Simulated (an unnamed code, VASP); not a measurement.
One calculation of Zr2Cl, two programs

INCAR

```
SYSTEM = Zr2Cl
PREC = Accurate
ENCUT = 600
EDIFF = 1E-7
ISMEAR = 0
SIGMA = 0.1
LREAL = .FALSE.
LASPH = .TRUE.
NELM = 80
ALGO = Normal
ISIF = 3
LWAVE = .FALSE.
LCHARG = .FALSE.
GGA = PE
IBRION = 2
NSW = 90
EDIFFG = -0.04
```

KPOINTS

```
regular mesh
0
G
  4 4 4
  0 0 0
```

The input POSCAR:

```
Zr2Cl
1.0
    4.0819984800      0.0000000000      0.0000000000
    0.0000000000      4.0819984800      0.0000000000
    0.0000000000      0.0000000000      6.3599281900
Zr Cl
4 2
Direct
    0.5000000000      0.5000000000      0.0000000000
    0.0000000000      0.0000000000      0.0000000000
    0.5000000000      0.0000000000      0.2999563200
    0.0000000000      0.5000000000      0.7000436800
    0.5000000000      0.0000000000      0.7130104300
    0.0000000000      0.5000000000      0.2869895700
```

Input for the unnamed code:

```yaml
crystal:
  lattice:
    - [4.08199848, 0.0, 0.0]
    - [0.0, 4.08199848, 0.0]
    - [0.0, 0.0, 6.35992819]
  atoms:
    - { symbol: Zr, position: [0.5, 0.5, 0.0] }
    - { symbol: Zr, position: [0.0, 0.0, 0.0] }
    - { symbol: Zr, position: [0.5, 0.0, 0.29995632] }
    - { symbol: Zr, position: [0.0, 0.5, 0.70004368] }
    - { symbol: Cl, position: [0.5, 0.0, 0.71301043] }
    - { symbol: Cl, position: [0.0, 0.5, 0.28698957] }
basis:
  ecutwfc: 420
kpoints:
  mp_grid: { grid: [4, 4, 4] }
hamiltonian:
  xc: pbe
scf:
  occupations: { method: gaussian, width: 0.1 }
  lower_state_search: "off"
output:
  forces: true
  stress: true
  eigenvalues: true
relax:
  adjacent_minimum: "off"
  f_tol: 0.04
  max_steps: 70
  cell: { stress_tol: 0.4 }
```

Change from the starting cell: species swapped into the Cu2As type (P4/nmm, No. 129).

Alike in both runs: task relaxation of cell and atoms; functional PBE; k mesh 4 × 4 × 4; occupations gaussian, width 0.1 eV; no spin polarisation.

|  | VASP | unnamed code |
| --- | --- | --- |
| version | VASP 6.6.1 | unnamed code |
| potentials or method | VASP PAW PBE potentials, release 64 (Zr_sv, Cl) | scalar-relativistic, plane waves, PAW |
| plane-wave cutoff (eV) | 600 | 420 |
| valence electrons in the cell | 62 | 62 |

The unnamed code gave:

```
gap on the k mesh at the Fermi level, each at its own relaxed structure (eV)  : none
relaxed volume (Å³/atom)                                                      : 19.74
relaxed length of the cell vector where the two differ most in proportion (Å) : 4.014
```

Problem. Estimate VASP's values.

Solution. gap on the k mesh at the Fermi level, each at its own relaxed structure (eV): none; relaxed volume (Å³/atom): 19.86; relaxed length of the cell vector where the two differ most in proportion (Å): 4.022.

A gap of «none» marks a metal or a gap that the smearing closes.

The k mesh is coarse, so the values compare programs but aren't converged.

Cost of the runs:

- unnamed code: 89 s of wall time on 1 thread of an Intel Xeon at 2.5 GHz (Skylake/Cascade Lake), started by `dft run input.yaml --threads 1 --pin off --max-ram 2560MiB --backend cpu --events-out ev --progress --plain --runs-dir out`.

Each time is that of a single run on a shared host, so it is rough. The unnamed code's time covers its whole relaxation, of 8 steps. The unnamed code was a development build. These times show the scale of the cost.
